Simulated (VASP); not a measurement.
**Cu: single point with r2SCAN+rVV10**

System: Cu, a slab with vacuum.

```xyz
5
Lattice="2.4553 0.0000 0.0000 -1.2277 2.1264 0.0000 0.0000 0.0000 25.1240" Properties=species:S:1:pos:R:3 pbc="T T T"
Cu    0.0000    0.0000    7.0000
Cu    1.2277    0.7088    9.0813
Cu    0.0000    1.4176   11.1608
Cu    1.2277    2.1264   13.2392
Cu    1.2277    0.7088   15.3202
```

```yaml
Program: VASP 6.6.1
Task: single point
Functional: r2SCAN
Dispersion: rVV10
Potentials_or_basis: VASP PAW PBE potentials, release 64 (Cu)
Cutoff: 580 eV
k_mesh: 18 × 18 × 1
Occupations: methfessel-paxton, width 0.1 eV
Spin: no spin polarisation
Dipole_correction: yes
Further_INCAR_settings: ALGO = Normal; EDIFF = 1e-06; NBANDS = 36
```

* Largest force: 0.071 eV/Å
* Band gap on the k mesh: zero (an odd number of electrons rules out a gap without spin polarisation)

Forces on the atoms (eV/Å):
```
Cu   0.000  0.000 -0.071
Cu   0.000  0.000  0.021
Cu   0.000  0.000 -0.007
Cu   0.000  0.000 -0.012
Cu   0.000  0.000  0.068
```

Levels at points of the mesh, in eV from the Fermi level:
| k point | band 25 | band 26 | band 27 | band 28 | band 29 | band 30 | band 31 | band 32 |
| --- | --- | --- | --- | --- | --- | --- | --- | --- |
| (0.00, 0.00, 0.00) | -2.12 | -1.89 | -1.89 | -1.81 | -1.81 | -1.30 | -0.72 | 4.42 |
| (0.50, 0.00, 0.00) | -1.48 | -0.48 | 0.54 | 1.24 | 1.61 | 1.65 | 4.96 | 5.79 |

It took 30 min on 1 thread of Oxide Virtual Turin-like Processor, on a shared host, peak memory 0.63 GiB.

Caveat: the PAW data sets were made with another functional, which shifts forces and pressure a little.
